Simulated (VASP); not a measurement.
Write the native input for VASP 6.6.1 that does the following.

```yaml
Task: single point
Functional: r2SCAN
Potentials_or_basis: VASP PAW PBE potentials, release 64 (Ni)
Cutoff: 520 eV
k_mesh: 17 × 17 × 9
Occupations: fermi-dirac, width 0.1 eV
Spin: no spin polarisation
Dipole_correction: no
Further_INCAR_settings: ALGO = Normal; EDIFF = 1e-06; NBANDS = 17
```

Crystal: Ni.

```
Ni
1.0
     2.50940    0.00000    0.00000
    -1.25470    2.17321    0.00000
     0.00000    0.00000    4.13918
Ni
2
Direct
  0.33333 0.66667 0.25000
  0.66667 0.33333 0.75000
```

This cell differs from its parent crystal: volume scaled by 1.08.

These files were run (other wordings do the same):

POSCAR

```
Ni
1.0
    2.5094044040      0.0000000000      0.0000000000
   -1.2547022020      2.1732079622      0.0000000000
    0.0000000000      0.0000000000      4.1391817450
Ni
2
Direct
    0.3333333333      0.6666666667      0.2500000000
    0.6666666667      0.3333333333      0.7500000000
```

INCAR.step1

```
PREC = Accurate
ENCUT = 520
ISMEAR = -1
SIGMA = 0.1
LREAL = F
LASPH = T
NELM = 60
NBANDS = 17
GGA = PE
ALGO = Normal
EDIFF = 1E-4
LWAVE = T
LCHARG = F
```

INCAR.step2

```
PREC = Accurate
ENCUT = 520
EDIFF = 1E-6
ISMEAR = -1
SIGMA = 0.1
LREAL = F
LASPH = T
NELM = 60
ALGO = Normal
ISIF = 2
LWAVE = F
LCHARG = F
METAGGA = R2SCAN
LMIXTAU = T
NBANDS = 17
ISTART = 1
```

KPOINTS

```
Automatic mesh
0
Gamma
  17 17 9
```

Potentials or basis: VASP PAW PBE potentials, release 64 (Ni).

The run is started by

```bash
$ cat potpaw_PBE.64/Ni/POTCAR > POTCAR
$ cp INCAR.step1 INCAR
$ mpirun -np 1 vasp_std > vasp.out
$ cp INCAR.step2 INCAR
$ mpirun -np 1 vasp_std > vasp.out
```

It gave:

```
Pressure               : -13.8 GPa
Band gap on the k mesh : zero (band 10 reaches 8.57 eV, above the bottom of band 11 at 8.08 eV)
```

Caveat: the PAW data sets were made with another functional, which shifts forces and pressure a little; the run has no spin polarisation.

It took 2.6 min on 1 thread of Intel(R) Xeon(R) Platinum 8488C (Sapphire Rapids), with other jobs on the host, peak memory 0.18 GiB.
